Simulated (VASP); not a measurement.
Write the native input for VASP 6.6.1 that does the following.

| Item | Value |
| --- | --- |
| Task | single point |
| Functional | PBE |
| Potentials or basis | VASP PAW PBE potentials, release 64 (Zn, P, Ca_sv) |
| Cutoff | 520 eV |
| k mesh | 2 × 2 × 2 |
| Occupations | fermi-dirac, width 0.1 eV |
| Spin | no spin polarisation |
| Dipole correction | no |
| Further INCAR settings | LREAL = Auto; ALGO = Fast; EDIFF = 1e-06; NBANDS = 98 |

The structure of Ca3Zn8P8 (a cell with a defect) lies in POSCAR:

```
Ca3Zn8P8
1.0
    4.0696161400      7.0487819200      0.0000000000
   -4.0696160000      7.0487818400      0.0000000000
    0.0000000000      0.0000000000      6.8895240000
Zn P Ca
8 8 3
Direct
    0.1489629659      0.1650342662      0.6258544132
    0.3424540917      0.3325182766      0.3710355026
    0.1452149695      0.6878865680      0.6256094035
    0.3461366133      0.8237155909      0.3552227991
    0.6567332128      0.1754040388      0.6298083873
    0.8539621016      0.3334985295      0.3752445017
    0.6530431596      0.6702752747      0.6456366216
    0.8502140676      0.8144043300      0.3750113941
    0.1853230755      0.1618299562      0.2478561654
    0.2902401725      0.3590002326      0.7049385415
    0.1784855111      0.6565861537      0.2528772670
    0.3194328693      0.8401970015      0.7187574933
    0.7089355841      0.1496388591      0.2959110092
    0.8206912553      0.3354912057      0.7479862179
    0.6797492769      0.6600280293      0.2820987343
    0.8138529163      0.8475826623      0.7530221246
    0.0207579259     -0.0108325232      0.0012317252
   -0.0215583169      0.5103176628     -0.0003672242
    0.4995451781      0.1593646967      0.0004547484
```

These files were run (other wordings do the same):

INCAR

```
SYSTEM = Ca3Zn8P8
  PREC = Accurate
  ENCUT = 520
  EDIFF = 1E-6
  ISMEAR = -1
  SIGMA = 0.1
  LREAL = Auto
  LASPH = .True.
  NELM = 100
  ALGO = Fast
  ISIF = 2
  LWAVE = .False.
  LCHARG = .True.
  GGA = PE
  LELF = .True.
  LVHAR = .True.
  NBANDS = 98
```

KPOINTS

```
regular mesh
0
Gamma
  2 2 2
  0 0 0
```

Potentials or basis: VASP PAW PBE potentials, release 64 (Zn, P, Ca_sv).

Launch:

```console
$ cat potpaw_PBE.64/Zn/POTCAR potpaw_PBE.64/P/POTCAR potpaw_PBE.64/Ca_sv/POTCAR > POTCAR
$ mpirun -np 1 vasp_std > vasp.out
```

It gave:

The pressure is 0.2 GPa and the largest force is 1.350 eV/Å. The band gap on the k mesh is zero (bands 83 and 84 overlap by 0.76 eV).

Caveat: the k points lie up to 0.46 Å⁻¹ apart, too coarse for converged energies and pressures of a metal.

Wall time 18 min on 1 thread of Intel(R) Xeon(R) Platinum 8559C (Emerald Rapids), on a shared host, peak memory 0.6 GiB.
